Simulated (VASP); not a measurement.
Here is a VASP 6.6.1 calculation.

INCAR

```
SYSTEM = PaGe
PREC = Accurate
ENCUT = 520
EDIFF = 1E-6
ISMEAR = 0
SIGMA = 0.05
LREAL = .False.
LASPH = .True.
NELM = 150
ALGO = Normal
ISIF = 2
LWAVE = .False.
LCHARG = .False.
ISPIN = 2
MAGMOM = 0.05 0
LORBIT = 11
LMAXMIX = 6
GGA = PS
NBANDS = 24
```

KPOINTS

```
regular mesh
0
Gamma
  10 10 10
  0 0 0
```

File POSCAR:

```
PaGe
1.0
    0.0000000000      2.8893205160      2.8893205160
    2.8893205160      0.0000000000      2.8893205160
    2.8893205160      2.8893205160      0.0000000000
Pa Ge
1 1
Direct
    0.5000000000      0.5000000000      0.5000000000
    0.0000000000      0.0000000000      0.0000000000
```

Potentials or basis: VASP PAW PBE potentials, release 64 (Pa, Ge_d).

Run with:

```bash
$ cat potpaw_PBE.64/Pa/POTCAR potpaw_PBE.64/Ge_d/POTCAR > POTCAR
$ mpirun -np 1 vasp_std > vasp.out
```

What does it give for the net moment?

0.00 μB per cell.

What does it give for the pressure?

-0.3 GPa.

Caveat: the PAW data sets were made with another functional, which shifts forces and pressure a little.

Run time: the PBEsol single point behind this (2 atoms in its input) took 96 s of wall time on one MPI rank of Intel Xeon Platinum 8375C (Ice Lake). The host was shared, so the time is rough.
